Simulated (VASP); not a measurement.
# Ge (P6_3/mmc) in VASP: a series of runs

Runs on Ge. Level: LDA. Tasks: single point.

Everything below comes from runs of VASP 6.6.1. Logs are shortened: lines on timing, memory, paths and dates and some standing lists are left out, and cuts for length are marked.

### Step 1. The cell of the first run

It takes space group P6_3/mmc (No. 194, hexagonal). Conventional cell: a = 3.008 Å, b = 3.008 Å, c = 9.586 Å, α = 90.00°, β = 90.00°, γ = 120.00°. Ge (site symmetry -3m) has 12 Ge at 2.96 to 3.01 Å within 3.9 Å. Ge (site symmetry -6m2) has 12 Ge at 2.96 to 3.01 Å within 3.9 Å.

This isn't the form of Ge at room conditions, which is diamond.

### Step 2. Single point, LDA (18.77 Å³/atom)

Input file INCAR:

```
ALGO = Normal
EDIFF = 1E-6
ENCUT = 520
GGA = CA
ISIF = 2
ISMEAR = -1
LASPH = T
LCHARG = F
LREAL = F
LWAVE = F
NBANDS = 36
NELM = 80
PREC = Accurate
SIGMA = 0.1
```

Input file KPOINTS:

```
k-points
0
Gamma
  14 14 4
```

Input file POSCAR:

```
Ge
1.0
    3.0076519877      0.0000000000      0.0000000000
   -1.5038259938      2.6047030271      0.0000000000
    0.0000000000      0.0000000000      9.5861528335
Ge
4
Direct
    0.0000000000      0.0000000000      0.0000000000
    1.0000000000      0.0000000000      0.5000000000
    0.3333333333      0.6666666667      0.2500000000
    0.6666666667      0.3333333333      0.7500000000
```

Potentials or basis: VASP PAW LDA potentials, release 64 (Ge_d).

Launch:

```sh
$ cat potpaw_LDA.64/Ge_d/POTCAR > POTCAR
$ mpirun -np 1 vasp_std > vasp.out
```

OUTCAR:

```text
EDIFF = 1E-6
   ENCUT = 520
   GGA = CA
   ISIF = 2
   ISMEAR = -1
   LASPH = T
   LREAL = F
   NELM = 80
   PREC = Accurate

 ion  position               nearest neighbor table
   1  0.000  0.000  0.000-
   2  0.000  0.000  0.500-
   3  0.333  0.667  0.250-
   4  0.667  0.333  0.750-

  LATTYP: Found a hexagonal cell.
 ALAT       =     3.0076519877
 C/A-ratio  =     3.1872546667

  Lattice vectors:

 A1 = (   3.0076519877,   0.0000000000,   0.0000000000)
 A2 = (  -1.5038259938,   2.6047030271,   0.0000000000)
 A3 = (   0.0000000000,   0.0000000000,   9.5861528335)

Analysis of symmetry for initial positions (statically):
=====================================================================
 Subroutine PRICEL returns:
 Original cell was already a primitive cell.

 Routine SETGRP: Setting up the symmetry group for a
 hexagonal supercell.

 Subroutine GETGRP returns: Found 24 space group operations
 (whereof 12 operations were pure point group operations)
 out of a pool of 24 trial point group operations.

The static configuration has the point symmetry D_3d.
 The point group associated with its full space group is D_6h.

Analysis of symmetry for dynamics (positions and initial velocities):
=====================================================================
 Subroutine PRICEL returns:
 Original cell was already a primitive cell.

 Routine SETGRP: Setting up the symmetry group for a
 hexagonal supercell.

 Subroutine GETGRP returns: Found 24 space group operations
 (whereof 12 operations were pure point group operations)
 out of a pool of 24 trial point group operations.

The dynamic configuration has the point symmetry D_3d.
 The point group associated with its full space group is D_6h.

 Subroutine INISYM returns: Found 24 space group operations
 (whereof 12 operations are pure point group operations),
 and found     1 'primitive' translations

----------------------------------------------------------------------------------------

                                     Primitive cell

  volume of cell :      75.0983

  direct lattice vectors                    reciprocal lattice vectors
     3.007651988  0.000000000  0.000000000     0.332485276  0.191960463  0.000000000
    -1.503825994  2.604703027  0.000000000     0.000000000  0.383920927  0.000000000
     0.000000000  0.000000000  9.586152833     0.000000000  0.000000000  0.104317135

  length of vectors
     3.007651988  3.007651988  9.586152833     0.383920927  0.383920927  0.104317135

  position of ions in fractional coordinates (direct lattice)
     0.000000000  0.000000000  0.000000000
     0.000000000  0.000000000  0.500000000
     0.333333333  0.666666667  0.250000000
     0.666666667  0.333333333  0.750000000

  ion indices of the primitive-cell ions
   primitive index   ion index
                 1           1
                 2           2
                 3           3
                 4           4

----------------------------------------------------------------------------------------

 KPOINTS: k-points

Automatic generation of k-mesh.
 Grid dimensions read from file:
 generate k-points for:   14   14    4

 Generating k-lattice:

  Cartesian coordinates                     Fractional coordinates (reciprocal lattice)
     0.023748948  0.013711462  0.000000000     0.071428571  0.000000000  0.000000000
     0.000000000  0.027422923  0.000000000     0.000000000  0.071428571  0.000000000
     0.000000000  0.000000000  0.026079284     0.000000000  0.000000000  0.250000000

  Length of vectors
     0.027422923  0.027422923  0.026079284

  Shift w.r.t. Gamma in fractional coordinates (k-lattice)
     0.000000000  0.000000000  0.000000000

 Subroutine IBZKPT returns following result:
 ===========================================

 Found     72 irreducible k-points:

 Following reciprocal coordinates:
            Coordinates               Weight
  0.000000  0.000000  0.000000      1.000000
  0.071429  0.000000  0.000000      6.000000
  0.142857  0.000000  0.000000      6.000000
  0.214286  0.000000  0.000000      6.000000
  0.285714  0.000000  0.000000      6.000000
  0.357143  0.000000  0.000000      6.000000
[... 16 lines left out ...]
  0.285714  0.285714  0.000000      6.000000
  0.357143  0.285714  0.000000      6.000000
 [... further k-points ...]
   k-points           NKPTS =     72   k-points in BZ     NKDIM =     72   number of bands    NBANDS=     36
   number of dos      NEDOS =    301   number of ions     NIONS =      4
   total plane-waves  NPLWV =  41472
   dimension x,y,z NGX =    24 NGY =   24 NGZ =   72
   dimension x,y,z NGXF=    48 NGYF=   48 NGZF=  144
   ions per type =               4
   NGX,Y,Z   is equivalent  to a cutoff of  13.27, 13.27, 12.49 a.u.
   NGXF,Y,Z  is equivalent  to a cutoff of  26.53, 26.53, 24.97 a.u.
 SYSTEM =  unknown system
   PREC   = accura    normal or accurate (medium, high low for compatibility)
   ISTART =      0    job   : 0-new  1-cont  2-samecut
   ICHARG =      2    charge: 1-file 2-atom 10-const
   ISPIN  =      1    spin polarized calculation?
   LNONCOLLINEAR =      F non collinear calculations
   LSORBIT =      F    spin-orbit coupling
   LASPH  =      T    aspherical Exc in radial PAW
   ENCUT  =  520.0 eV  38.22 Ry    6.18 a.u.   5.59  5.59 17.82*2*pi/ulx,y,z
   NELM   =     80;   NELMIN=  2; NELMDL= -5     # of ELM steps
   EDIFF  = 0.1E-05   stopping-criterion for ELM
   LREAL  =      F    real-space projection
   EDIFFG = 0.1E-04   stopping-criterion for IOM
   NSW    =      0    number of steps for IOM
   IBRION =     -1    ionic relax: 0-MD 1-quasi-New 2-CG
   NFREE  =      0    steps in history (QN), initial steepest desc. (CG)
   ISIF   =      2    stress and relaxation
   ISYM   =      2    0-nonsym 1-usesym 2-fastsym
   POTIM  = 0.5000    time-step for ionic-motion
   TEBEG  =    0.0;   TEEND  =   0.0 temperature during run
   PSTRESS=    0.0 pullay stress
   NELECT =      56.0000    total number of electrons
   NUPDOWN=      -1.0000    fix difference up-down
   EMIN   =  10.00;   EMAX   =-10.00  energy-range for DOS
   EFERMI =   0.00;   METHOD = LEGACY
   ISMEAR =    -1;   SIGMA  =   0.10  broadening in eV -4-tet -1-fermi 0-gaus
   EFERMI_NEDOS =   21; number of points for ismear=-14 and -15
   IALGO  =     38    algorithm
   IMIX   =      4    mixing-type and parameters
     AMIX     =   0.40;   BMIX     =  1.00
     AMIX_MAG =   1.60;   BMIX_MAG =  1.00
  volume/ion in A,a.u.               =      18.77       126.70
  Fermi-wavevector in a.u.,A,eV,Ry     =   1.484548  2.805388 29.985629  2.203882
  Thomas-Fermi vector in A             =   2.598071
   LORBIT       =      0    0 simple, 1 ext, 2 COOP (PROOUT), +10 PAW based schemes
   GGA     = CA    functional components
   LHFCALC =     F    Hartree Fock is set to
   AEXX    =    0.0000 exact exchange contribution
   IVDW    =     0    specifies the selected vdW correction
   LEPSILON=     F    determine dielectric tensor
   LRPA    =     F    only Hartree local field effects (RPA)
 non-spin polarized calculation
  energy-cutoff  :      520.00
  volume of cell :       75.10
 maximum number of plane-waves:      2058
 NGX is ok and might be reduce to    24

 number of electron      56.0000003 magnetization

 Free energy of the ion-electron system (eV)
  ---------------------------------------------------
  ext. energy  EPLUGINS =         0.00000000
  ---------------------------------------------------
  free energy    TOTEN  =       -19.51294297 eV

  energy without entropy =      -19.44793161  energy(sigma->0) =      -19.48043729

 E-fermi :   6.5691     XC(G=0): -11.6007

 val. band max:        6.5638794925   @ k =   0.2857   0.2143   0.0000
 cond. band min:       6.5717183544   @ k =   0.4286   0.1429   0.0000
 fundamental gap:      0.0078388619
 Fermi energy:         6.5691160332

 k-point     1 :       0.0000    0.0000    0.0000
  band No.  band energies     occupation
      1     -18.2380      2.00000
      2     -18.2380      2.00000
      3     -18.2363      2.00000
      4     -18.2332      2.00000
      5     -18.2332      2.00000
      6     -18.2317      2.00000
[... 28 lines left out ...]
     35      15.1286      0.00000
     36      15.9277      0.00000

 k-point     2 :       0.0714    0.0000    0.0000
  band No.  band energies     occupation
      1     -18.2387      2.00000
      2     -18.2368      2.00000
      3     -18.2363      2.00000
      4     -18.2350      2.00000
      5     -18.2315      2.00000
      6     -18.2294      2.00000
[... 28 lines left out ...]
     35      15.2473      0.00000
     36      15.6891      0.00000

 k-point     3 :       0.1429    0.0000    0.0000
  band No.  band energies     occupation
      1     -18.2463      2.00000
      2     -18.2419      2.00000
      3     -18.2401      2.00000
      4     -18.2286      2.00000
      5     -18.2283      2.00000
      6     -18.2270      2.00000
[... 28 lines left out ...]
     35      14.9829      0.00000
     36      15.2031      0.00000

 k-point     4 :       0.2143    0.0000    0.0000
  band No.  band energies     occupation
      1     -18.2578      2.00000
      2     -18.2474      2.00000
      3     -18.2451      2.00000
      4     -18.2286      2.00000
      5     -18.2284      2.00000
      6     -18.2247      2.00000
[... 28 lines left out ...]
     35      13.8393      0.00000
     36      14.7979      0.00000

 k-point     5 :       0.2857    0.0000    0.0000
  band No.  band energies     occupation
      1     -18.2693      2.00000
      2     -18.2543      2.00000
      3     -18.2499      2.00000
      4     -18.2360      2.00000
      5     -18.2308      2.00000
      6     -18.2272      2.00000
[... 655 lines left out ...]
 k-point    22 :       0.3571    0.2143    0.0000
  band No.  band energies     occupation
      1     -18.2583      2.00000
      2     -18.2550      2.00000
      3     -18.2459      2.00000
      4     -18.2329      2.00000
      5     -18.2321      2.00000
      6     -18.2241      2.00000
[... 28 lines left out ...]
     35      10.8833      0.00000
     36      12.4636      0.00000

 k-point    23 :       0.2857    0.2857    0.0000
  band No.  band energies     occupation
      1     -18.2547      2.00000
      2     -18.2469      2.00000
      3     -18.2458      2.00000
      4     -18.2369      2.00000
      5     -18.2255      2.00000
      6     -18.2196      2.00000
[... 28 lines left out ...]
     35       9.9144      0.00000
     36      12.5254      0.00000

 k-point    24 :       0.3571    0.2857    0.0000
  band No.  band energies     occupation
      1     -18.2524      2.00000
      2     -18.2493      2.00000
      3     -18.2414      2.00000
      4     -18.2410      2.00000
      5     -18.2283      2.00000
      6     -18.2177      2.00000
[... 28 lines left out ...]
     35       9.7396      0.00000
     36      12.7974      0.00000

 [... further k-points ...]

------------------------ aborting loop because EDIFF is reached ----------------------------------------

  FORCE on cell =-STRESS in cart. coord.  units (eV):
  Direction    XX          YY          ZZ          XY          YZ          ZX
  --------------------------------------------------------------------------------------
  -------------------------------------------------------------------------------------
  Total       -1.4499393     -1.4499393     -0.3764893     -0.0000000      0.0000000     -0.0000000
  in kB      -30.9335861    -30.9335861     -8.0321739     -0.0000000      0.0000000     -0.0000000
  external PRESSURE =     -23.2997820 kB  Pullay stress =       0.0000000 kB

 VOLUME and BASIS-vectors are now :
 -----------------------------------------------------------------------------
  energy-cutoff  :      520.00
  volume of cell :       75.10
      direct lattice vectors                 reciprocal lattice vectors
     3.007651988  0.000000000  0.000000000     0.332485276  0.191960463  0.000000000
    -1.503825994  2.604703027  0.000000000     0.000000000  0.383920927  0.000000000
     0.000000000  0.000000000  9.586152833     0.000000000  0.000000000  0.104317135

 POSITION                                       TOTAL-FORCE (eV/Angst)
 -----------------------------------------------------------------------------------
      0.00000      0.00000      0.00000        -0.000000      0.000000      0.000000
      0.00000      0.00000      4.79308        -0.000000      0.000000      0.000000
     -0.00000      1.73647      2.39654        -0.000000      0.000000      0.000000
      1.50383      0.86823      7.18961         0.000000     -0.000000      0.000000
 -----------------------------------------------------------------------------------
    total drift:                               -0.000000      0.000000      0.000000

  FREE ENERGIE OF THE ION-ELECTRON SYSTEM (eV)
  ---------------------------------------------------
  free  energy   TOTEN  =       -19.5129429713 eV

  energy  without entropy=      -19.4479316058  energy(sigma->0) =      -19.48043729
```

It took 63 s on 1 thread of Intel Xeon 6975P-C (Granite Rapids), shared host; peak memory 0.25 GiB.

What came out:

```yaml
Free_energy: -19.5129 eV
Pressure: -2.3 GPa
Band_gap_on_the_k_mesh: zero (bands 28 and 29 overlap by 8.91 eV)
```

### Step 3. Single point, LDA (19.50 Å³/atom)

This run uses another cell than the first one, of 19.50 Å³/atom.

Input file INCAR:

```
PREC = Accurate
ENCUT = 520
EDIFF = 1E-6
ISMEAR = -1
SIGMA = 0.1
LREAL = False
LASPH = True
NELM = 60
ALGO = Normal
ISIF = 2
LWAVE = False
LCHARG = False
NBANDS = 36
```

Input file KPOINTS:

```
regular mesh
0
Gamma
  14 14 4
```

Input file POSCAR:

```
Ge
1.0
    3.0457275739      0.0000000000      0.0000000000
   -1.5228637869      2.6376774520      0.0000000000
    0.0000000000      0.0000000000      9.7075094233
Ge
4
Direct
    0.0000000000      0.0000000000      0.0000000000
    1.0000000000      0.0000000000      0.5000000000
    0.3333333333      0.6666666667      0.2500000000
    0.6666666667      0.3333333333      0.7500000000
```

Potentials or basis: VASP PAW LDA potentials, release 64 (Ge_d).

Launch:

```sh
$ cat potpaw_LDA.64/Ge_d/POTCAR > POTCAR
$ mpirun -np 1 vasp_std > vasp.out
```

Wall time 71 s (1 thread of Intel Xeon 6975P-C (Granite Rapids), shared host); peak memory 0.25 GiB.

It converged, with:

| Property | Result |
| --- | --- |
| Free energy | -19.4499 eV |
| Pressure | -4.8 GPa |
| Band gap on the k mesh | zero (bands 28 and 29 overlap by 8.55 eV) |

Stress tensor (GPa, compression positive):
```
-5.63  0.00  0.00
 0.00 -5.63  0.00
 0.00  0.00 -3.27
```

Levels at points of the mesh, in eV from the Fermi level:
```
           k point  band 24  band 25  band 26  band 27  band 28  band 29  band 30  band 31  band 32  band 33
(0.00, 0.00, 0.00)    -7.59    -5.22     1.52     1.52     6.21     6.21     7.01     7.01     7.17     7.17
(0.50, 0.00, 0.00)    -6.24    -5.06    -4.71    -2.15    -1.65    -0.34     0.58     2.32     3.85     3.85
(0.00, 0.00, 0.50)    -9.42    -2.62    -2.62     6.09     6.09     6.45     6.45     6.45     6.45     7.84
(0.50, 0.00, 0.50)    -6.82    -3.98    -3.98    -3.32    -3.32     1.83     1.83     2.72     2.72     3.37
```

Caveat: the cell stands under tension.

### Step 4. Single point, LDA (20.22 Å³/atom)

This run uses another cell than the first one, of 20.22 Å³/atom.

Input file INCAR:

```
SYSTEM = Ge
PREC = Accurate
ENCUT = 520
EDIFF = 1E-6
ISMEAR = -1
SIGMA = 0.1
LREAL = .FALSE.
LASPH = .TRUE.
NELM = 80
ALGO = Normal
ISIF = 2
LWAVE = .FALSE.
LCHARG = .FALSE.
GGA = CA
NBANDS = 36
```

Input file KPOINTS:

```
Automatic mesh
0
G
  14 14 4
  0 0 0
```

Input file POSCAR:

```
Ge
1.0
    3.0828742540      0.0000000000      0.0000000000
   -1.5414371270      2.6698474207      0.0000000000
    0.0000000000      0.0000000000      9.8259053531
Ge
4
Direct
    0.0000000000      0.0000000000      0.0000000000
    1.0000000000      0.0000000000      0.5000000000
    0.3333333333      0.6666666667      0.2500000000
    0.6666666667      0.3333333333      0.7500000000
```

Launch:

```sh
$ cat potpaw_LDA.64/Ge_d/POTCAR > POTCAR
$ mpirun -np 1 vasp_std > vasp.out
```

Run time: 89 s. Hardware: 1 thread of Intel Xeon 6975P-C (Granite Rapids), shared host; peak memory 0.26 GiB.

It converged, with:

```
Free energy            : -19.3503 eV
Pressure               : -6.8 GPa
Band gap on the k mesh : zero (bands 28 and 29 overlap by 8.21 eV)
```

Stress tensor (GPa, compression positive):
```
-7.61  0.00  0.00
 0.00 -7.61  0.00
 0.00  0.00 -5.32
```

Levels at points of the mesh, in eV from the Fermi level:
| k point | band 26 | band 27 | band 28 | band 29 | band 30 | band 31 |
| --- | --- | --- | --- | --- | --- | --- |
| (0.00, 0.00, 0.00) | 1.44 | 1.45 | 5.98 | 5.98 | 6.75 | 6.75 |
| (0.50, 0.00, 0.00) | -4.52 | -2.15 | -1.63 | -0.28 | 0.60 | 2.26 |
| (0.00, 0.00, 0.50) | -2.56 | 5.86 | 5.86 | 6.21 | 6.21 | 6.21 |
| (0.50, 0.00, 0.50) | -3.88 | -3.20 | -3.20 | 1.77 | 1.77 | 2.64 |

Caveat: the cell stands under tension.

(Continued in part 2 of 2.)

The gap in the log of VASP goes by the Fermi energy; the results here count the filled bands.